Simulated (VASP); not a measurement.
# FeBrO (P4/nmm) in VASP: single point with r2SCAN

Aim: the single point of FeBrO with r2SCAN.

Everything below comes from runs of VASP 6.6.1. Logs are shortened: lines on timing, memory, paths and dates and some standing lists are left out, and cuts for length are marked.

**1. The cell of the first run**

The structure is tetragonal, space group P4/nmm (No. 129). Conventional cell: a = 3.571 Å, b = 3.571 Å, c = 6.855 Å, α = 90.00°, β = 90.00°, γ = 90.00°. Fe (site symmetry 4mm) has 4 O at 2.17 Å and 5 Br at 2.88 to 3.01 Å within 3.1 Å. Br (site symmetry 4mm) has 6 Fe at 2.88 to 3.84 Å and 8 Br at 3.00 to 3.57 Å and 4 O at 3.17 Å within 3.9 Å. O (site symmetry -4m2) has 4 Fe at 2.17 Å and 4 O at 2.53 Å within 2.9 Å.

**2. Single point, r2SCAN**

Input file POSCAR:

```
FeBrO
1.0
    3.5710060000      0.0000000000      0.0000000000
    0.0000000000      3.5710060000      0.0000000000
    0.0000000000      0.0000000000      6.8550400000
Fe Br O
2 2 2
Direct
    0.0000000000      0.5000000000      0.1789000000
    0.5000000000      0.0000000000      0.8211000000
    0.0000000000      0.5000000000      0.6183000000
    0.5000000000      0.0000000000      0.3817000000
    0.0000000000      0.0000000000      0.0000000000
    0.5000000000      0.5000000000      0.0000000000
```

Input file INCAR.step1:

```
SYSTEM = FeBrO
  ALGO = Normal
  EDIFF = 1E-4
  ENCUT = 520
  GGA = PE
  ISMEAR = -1
  LASPH = .TRUE.
  LCHARG = .FALSE.
  LREAL = .FALSE.
  LWAVE = .TRUE.
  NBANDS = 30
  NELM = 60
  PREC = Accurate
  SIGMA = 0.1
```

Input file INCAR.step2:

```
SYSTEM = FeBrO
  ALGO = Normal
  EDIFF = 1E-6
  ENCUT = 520
  ISIF = 2
  ISMEAR = -1
  ISTART = 1
  LASPH = .TRUE.
  LCHARG = .FALSE.
  LMIXTAU = .TRUE.
  LREAL = .FALSE.
  LWAVE = .FALSE.
  METAGGA = R2SCAN
  NBANDS = 30
  NELM = 60
  PREC = Accurate
  SIGMA = 0.1
```

Input file KPOINTS:

```
k-points
0
G
  9 9 5
  0 0 0
```

Potentials or basis: VASP PAW PBE potentials, release 64 (Fe, Br, O).

Started as:

```console
cat potpaw_PBE.64/Fe/POTCAR potpaw_PBE.64/Br/POTCAR potpaw_PBE.64/O/POTCAR > POTCAR
cp INCAR.step1 INCAR
mpirun -np 1 vasp_std > vasp.out
cp INCAR.step2 INCAR
mpirun -np 1 vasp_std > vasp.out
```

OUTCAR:

```text
SYSTEM = FeBrO
   EDIFF = 1E-6
   ENCUT = 520
   ISIF = 2
   ISMEAR = -1
   ISTART = 1
   LASPH = .TRUE.
   LREAL = .FALSE.
   METAGGA = R2SCAN
   NELM = 60
   PREC = Accurate

 ion  position               nearest neighbor table
   1  0.000  0.500  0.179-   5 2.17   6 2.17   5 2.17   6 2.17   4 2.88   4 2.88   4 2.88   4 2.88

   2  0.500  0.000  0.821-   5 2.17   6 2.17   6 2.17   5 2.17   3 2.88   3 2.88   3 2.88   3 2.88

   3  0.000  0.500  0.618-   2 2.88   2 2.88   2 2.88   2 2.88
   4  0.500  0.000  0.382-   1 2.88   1 2.88   1 2.88   1 2.88
   5  0.000  0.000  0.000-   1 2.17   2 2.17   1 2.17   2 2.17
   6  0.500  0.500  0.000-   1 2.17   2 2.17   2 2.17   1 2.17

  LATTYP: Found a simple tetragonal cell.
 ALAT       =     3.5710060000
 C/A-ratio  =     1.9196383316

  Lattice vectors:

 A1 = (   3.5710060000,   0.0000000000,   0.0000000000)
 A2 = (   0.0000000000,   3.5710060000,   0.0000000000)
 A3 = (   0.0000000000,   0.0000000000,   6.8550400000)

Analysis of symmetry for initial positions (statically):
=====================================================================
 Subroutine PRICEL returns:
 Original cell was already a primitive cell.

 Routine SETGRP: Setting up the symmetry group for a
 simple tetragonal supercell.

 Subroutine GETGRP returns: Found 16 space group operations
 (whereof  8 operations were pure point group operations)
 out of a pool of 16 trial point group operations.

The static configuration has the point symmetry D_2d.
 The point group associated with its full space group is D_4h.

Analysis of symmetry for dynamics (positions and initial velocities):
=====================================================================
 Subroutine PRICEL returns:
 Original cell was already a primitive cell.

 Routine SETGRP: Setting up the symmetry group for a
 simple tetragonal supercell.

 Subroutine GETGRP returns: Found 16 space group operations
 (whereof  8 operations were pure point group operations)
 out of a pool of 16 trial point group operations.

The dynamic configuration has the point symmetry D_2d.
 The point group associated with its full space group is D_4h.

 Subroutine INISYM returns: Found 16 space group operations
 (whereof  8 operations are pure point group operations),
 and found     1 'primitive' translations

----------------------------------------------------------------------------------------

                                     Primitive cell

  volume of cell :      87.4160

  direct lattice vectors                    reciprocal lattice vectors
     3.571006000  0.000000000  0.000000000     0.280033134  0.000000000  0.000000000
     0.000000000  3.571006000  0.000000000     0.000000000  0.280033134  0.000000000
     0.000000000  0.000000000  6.855040000     0.000000000  0.000000000  0.145878069

  length of vectors
     3.571006000  3.571006000  6.855040000     0.280033134  0.280033134  0.145878069

  position of ions in fractional coordinates (direct lattice)
     0.000000000  0.500000000  0.178900000
     0.500000000  0.000000000  0.821100000
     0.000000000  0.500000000  0.618300000
     0.500000000  0.000000000  0.381700000
     0.000000000  0.000000000  0.000000000
     0.500000000  0.500000000  0.000000000

  ion indices of the primitive-cell ions
   primitive index   ion index
                 1           1
                 2           2
                 3           3
                 4           4
                 5           5
                 6           6

----------------------------------------------------------------------------------------

 KPOINTS: k-points

Automatic generation of k-mesh.
 Grid dimensions read from file:
 generate k-points for:    9    9    5

 Generating k-lattice:

  Cartesian coordinates                     Fractional coordinates (reciprocal lattice)
     0.031114793  0.000000000  0.000000000     0.111111111  0.000000000  0.000000000
     0.000000000  0.031114793  0.000000000     0.000000000  0.111111111  0.000000000
     0.000000000  0.000000000  0.029175614     0.000000000  0.000000000  0.200000000

  Length of vectors
     0.031114793  0.031114793  0.029175614

  Shift w.r.t. Gamma in fractional coordinates (k-lattice)
     0.000000000  0.000000000  0.000000000

 Subroutine IBZKPT returns following result:
 ===========================================

 Found     45 irreducible k-points:

 Following reciprocal coordinates:
            Coordinates               Weight
  0.000000  0.000000  0.000000      1.000000
  0.111111  0.000000  0.000000      4.000000
  0.222222  0.000000  0.000000      4.000000
  0.333333  0.000000  0.000000      4.000000
  0.444444  0.000000  0.000000      4.000000
  0.111111  0.111111  0.000000      4.000000
[... 16 lines left out ...]
  0.333333  0.111111  0.200000     16.000000
  0.444444  0.111111  0.200000     16.000000
 [... further k-points ...]
   k-points           NKPTS =     45   k-points in BZ     NKDIM =     45   number of bands    NBANDS=     30
   number of dos      NEDOS =    301   number of ions     NIONS =      6
   total plane-waves  NPLWV =  42336
   dimension x,y,z NGX =    28 NGY =   28 NGZ =   54
   dimension x,y,z NGXF=    56 NGYF=   56 NGZF=  108
   ions per type =               2   2   2
   NGX,Y,Z   is equivalent  to a cutoff of  13.04, 13.04, 13.10 a.u.
   NGXF,Y,Z  is equivalent  to a cutoff of  26.07, 26.07, 26.19 a.u.
 SYSTEM =  FeBrO
   PREC   = accura    normal or accurate (medium, high low for compatibility)
   ISTART =      1    job   : 0-new  1-cont  2-samecut
   ICHARG =      0    charge: 1-file 2-atom 10-const
   ISPIN  =      1    spin polarized calculation?
   LNONCOLLINEAR =      F non collinear calculations
   LSORBIT =      F    spin-orbit coupling
   LASPH  =      T    aspherical Exc in radial PAW
   ENCUT  =  520.0 eV  38.22 Ry    6.18 a.u.   6.64  6.64 12.75*2*pi/ulx,y,z
   NELM   =     60;   NELMIN=  2; NELMDL=  0     # of ELM steps
   EDIFF  = 0.1E-05   stopping-criterion for ELM
   LREAL  =      F    real-space projection
[... 7 lines left out ...]
   TEBEG  =    0.0;   TEEND  =   0.0 temperature during run
   PSTRESS=    0.0 pullay stress
   NELECT =      42.0000    total number of electrons
   NUPDOWN=      -1.0000    fix difference up-down
   EMIN   =  10.00;   EMAX   =-10.00  energy-range for DOS
   EFERMI =   0.00;   METHOD = LEGACY
   ISMEAR =    -1;   SIGMA  =   0.10  broadening in eV -4-tet -1-fermi 0-gaus
   EFERMI_NEDOS =   21; number of points for ismear=-14 and -15
   IALGO  =     38    algorithm
   IMIX   =      4    mixing-type and parameters
     AMIX     =   0.40;   BMIX     =  1.00
     AMIX_MAG =   1.60;   BMIX_MAG =  1.00
  volume/ion in A,a.u.               =      14.57        98.32
  Fermi-wavevector in a.u.,A,eV,Ry     =   1.282215  2.423035 22.369005  1.644075
  Thomas-Fermi vector in A             =   2.414540
   LORBIT       =      0    0 simple, 1 ext, 2 COOP (PROOUT), +10 PAW based schemes
   METAGGA = R2SCAN    functional components
   LHFCALC =     F    Hartree Fock is set to
   AEXX    =    0.0000 exact exchange contribution
   IVDW    =     0    specifies the selected vdW correction
   LEPSILON=     F    determine dielectric tensor
   LRPA    =     F    only Hartree local field effects (RPA)
 non-spin polarized calculation
  energy-cutoff  :      520.00
  volume of cell :       87.42
 maximum number of plane-waves:      2385
 NGX is ok and might be reduce to    28
   NGX = 13   NGY = 13   NGZ = 25

 number of electron      42.0000008 magnetization

 Free energy of the ion-electron system (eV)
  ---------------------------------------------------
  ext. energy  EPLUGINS =         0.00000000
  ---------------------------------------------------
  free energy    TOTEN  =       -65.61110612 eV

  energy without entropy =      -65.35694033  energy(sigma->0) =      -65.48402322

 E-fermi :   3.9636     XC(G=0): -11.5416

 val. band max:        3.9634414783   @ k =   0.4444   0.1111   0.4000
 cond. band min:       3.9652868372   @ k =   0.4444   0.2222   0.2000
 fundamental gap:      0.0018453590
 Fermi energy:         3.9635568169

 k-point     1 :       0.0000    0.0000    0.0000
  band No.  band energies     occupation
      1     -15.9376      2.00000
      2     -14.0216      2.00000
      3     -13.2656      2.00000
      4     -11.1354      2.00000
      5      -1.7387      2.00000
      6      -1.1832      2.00000
[... 22 lines left out ...]
     29      10.1287      0.00000
     30      13.8477      0.00000

 k-point     2 :       0.1111    0.0000    0.0000
  band No.  band energies     occupation
      1     -15.8808      2.00000
      2     -14.0800      2.00000
      3     -13.1844      2.00000
      4     -11.1546      2.00000
      5      -1.9054      2.00000
      6      -1.1312      2.00000
[... 22 lines left out ...]
     29      10.5781      0.00000
     30      13.7853      0.00000

 k-point     3 :       0.2222    0.0000    0.0000
  band No.  band energies     occupation
      1     -15.7171      2.00000
      2     -14.2484      2.00000
      3     -12.9496      2.00000
      4     -11.2345      2.00000
      5      -2.3130      2.00000
      6      -0.9721      2.00000
[... 22 lines left out ...]
     29      11.7898      0.00000
     30      12.7536      0.00000

 k-point     4 :       0.3333    0.0000    0.0000
  band No.  band energies     occupation
      1     -15.4650      2.00000
      2     -14.5060      2.00000
      3     -12.5909      2.00000
      4     -11.4237      2.00000
      5      -2.6275      2.00000
      6      -1.4763      2.00000
[... 22 lines left out ...]
     29      11.9494      0.00000
     30      12.8907      0.00000

 k-point     5 :       0.4444    0.0000    0.0000
  band No.  band energies     occupation
      1     -15.1541      2.00000
      2     -14.8209      2.00000
      3     -12.1632      2.00000
      4     -11.7465      2.00000
      5      -2.5883      2.00000
      6      -2.1584      2.00000
[... 22 lines left out ...]
     29      12.1833      0.00000
     30      12.8346      0.00000
[... 526 lines left out ...]
     29      10.9574      0.00000
     30      13.2452      0.00000

 k-point    22 :       0.2222    0.1111    0.2000
  band No.  band energies     occupation
      1     -15.6648      2.00000
      2     -14.2863      2.00000
      3     -12.8973      2.00000
      4     -11.2172      2.00000
      5      -2.1311      2.00000
      6      -1.4521      2.00000
[... 22 lines left out ...]
     29      12.1142      0.00000
     30      12.8468      0.00000

 k-point    23 :       0.3333    0.1111    0.2000
  band No.  band energies     occupation
      1     -15.4248      2.00000
      2     -14.5235      2.00000
      3     -12.5410      2.00000
      4     -11.4000      2.00000
      5      -2.4086      2.00000
      6      -1.5884      2.00000
[... 22 lines left out ...]
     29      12.4049      0.00000
     30      12.9748      0.00000

 k-point    24 :       0.4444    0.1111    0.2000
  band No.  band energies     occupation
      1     -15.1301      2.00000
      2     -14.8168      2.00000
      3     -12.1194      2.00000
      4     -11.7125      2.00000
      5      -2.4225      2.00000
      6      -2.0716      2.00000
[... 22 lines left out ...]
     29      12.1702      0.00000
     30      12.4594      0.00000

 [... further k-points ...]
[... 5 lines left out ...]
  --------------------------------------------------------------------------------------
  -------------------------------------------------------------------------------------
  Total       -7.5629811     -7.5629811     -6.4149384      0.0000000      0.0000000      0.0000000
  in kB     -138.6157065   -138.6157065   -117.5741691      0.0000000      0.0000000      0.0000000
  external PRESSURE =    -131.6018607 kB  Pullay stress =       0.0000000 kB

 VOLUME and BASIS-vectors are now :
 -----------------------------------------------------------------------------
  energy-cutoff  :      520.00
  volume of cell :       87.42
      direct lattice vectors                 reciprocal lattice vectors
     3.571006000  0.000000000  0.000000000     0.280033134  0.000000000  0.000000000
     0.000000000  3.571006000  0.000000000     0.000000000  0.280033134  0.000000000
     0.000000000  0.000000000  6.855040000     0.000000000  0.000000000  0.145878069

 POSITION                                       TOTAL-FORCE (eV/Angst)
 -----------------------------------------------------------------------------------
      0.00000      1.78550      1.22637        -0.000000      0.000000     -4.000459
      1.78550      0.00000      5.62867        -0.000000      0.000000      4.000459
      0.00000      1.78550      4.23847        -0.000000      0.000000      2.274850
      1.78550      0.00000      2.61657         0.000000     -0.000000     -2.274850
      0.00000      0.00000      0.00000        -0.000000     -0.000000     -0.000000
      1.78550      1.78550      0.00000         0.000000      0.000000     -0.000000
 -----------------------------------------------------------------------------------
    total drift:                                0.000000      0.000000     -0.000000

  FREE ENERGIE OF THE ION-ELECTRON SYSTEM (eV)
  ---------------------------------------------------
  free  energy   TOTEN  =       -65.6111061209 eV

  energy  without entropy=      -65.3569403261  energy(sigma->0) =      -65.48402322
```

Wall time 3.7 min (1 thread of Intel Xeon 6975P-C (Granite Rapids), shared host); peak memory 0.28 GiB.

Results:

```
Free energy            : -65.6111 eV
Pressure               : -13.2 GPa
Largest force          : 4.000 eV/Å
Band gap on the k mesh : zero (bands 21 and 22 overlap by 0.38 eV)
```

Forces on the atoms (eV/Å):
```
Fe   0.000  0.000 -4.000
Fe   0.000  0.000  4.000
Br   0.000  0.000  2.275
Br   0.000  0.000 -2.275
O    0.000  0.000  0.000
O    0.000  0.000  0.000
```

Levels at points of the mesh, in eV from the Fermi level:
```tsv
k point	band 17	band 18	band 19	band 20	band 21	band 22	band 23	band 24	band 25	band 26
(0.00, 0.00, 0.00)	-0.98	-0.85	-0.77	-0.54	-0.47	0.81	0.81	0.88	0.88	1.31
```

Caveat: the cell stands under tension; the PAW data sets were made with another functional, which shifts forces and pressure a little; the run has no spin polarisation; semilocal functionals often make such compounds metallic where correlation or magnetic order opens a gap, which also shifts bond lengths. Spin polarisation is off, so any magnetic state and its effect on volume and gap are missing.
